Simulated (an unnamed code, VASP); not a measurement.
# One calculation of AlGa2N3, two programs

```xyz
6
Lattice="-1.4861 1.4861 6.3211 1.4861 -1.4861 6.3211 1.4861 1.4861 -6.3211" Properties=species:S:1:pos:R:3 pbc="T T T"
Al    0.0000    0.0000    0.0000
Ga    0.0000    0.0000    8.4170
Ga    0.0000    0.0000    4.2253
N     0.0000    0.0000    2.0650
N     0.0000    0.0000   10.5772
N     0.0000    0.0000    6.3211
```

Alike in both runs: functional PBE; k mesh 12 × 12 × 12; occupations gaussian, width 0.02 eV; no spin polarisation.

The unnamed code relaxed the structure, and its values are those at the end. VASP's run is a single point on that final structure, the one shown.

|  | VASP | unnamed code |
| --- | --- | --- |
| version | VASP 6.6.1 | unnamed code |
| potentials or method | VASP PAW PBE potentials, release 64 (Al, Ga_d, N) | scalar-relativistic, plane waves, PAW |
| plane-wave cutoff (eV) | 520 | 420 |
| valence electrons in the cell | 44 | 44 |

VASP gave:

* gap on the k mesh at the Fermi level (eV): 1.16
* least direct gap on the mesh (eV): 2.18
* pressure (GPa): 0.5
* rms of the force components (eV/Å): 0.007

Problem. Estimate the unnamed code's values.

Solution. gap on the k mesh at the Fermi level (eV): 1.17; least direct gap on the mesh (eV): 2.19; pressure (GPa): 0.0; rms of the force components (eV/Å): 0.001.

Cost of the runs:

- unnamed code: 133 s of wall time on 1 thread of an Intel Xeon at 2.5 GHz (Skylake/Cascade Lake), started by `dft run input.yaml --threads 1 --pin off --max-ram 2560MiB --backend cpu --events-out ev --progress --plain --runs-dir out`.

Each run was timed once on a host shared with other jobs, which can slow it. The unnamed code's time covers its whole relaxation, of 4 steps. The unnamed code was a development build.
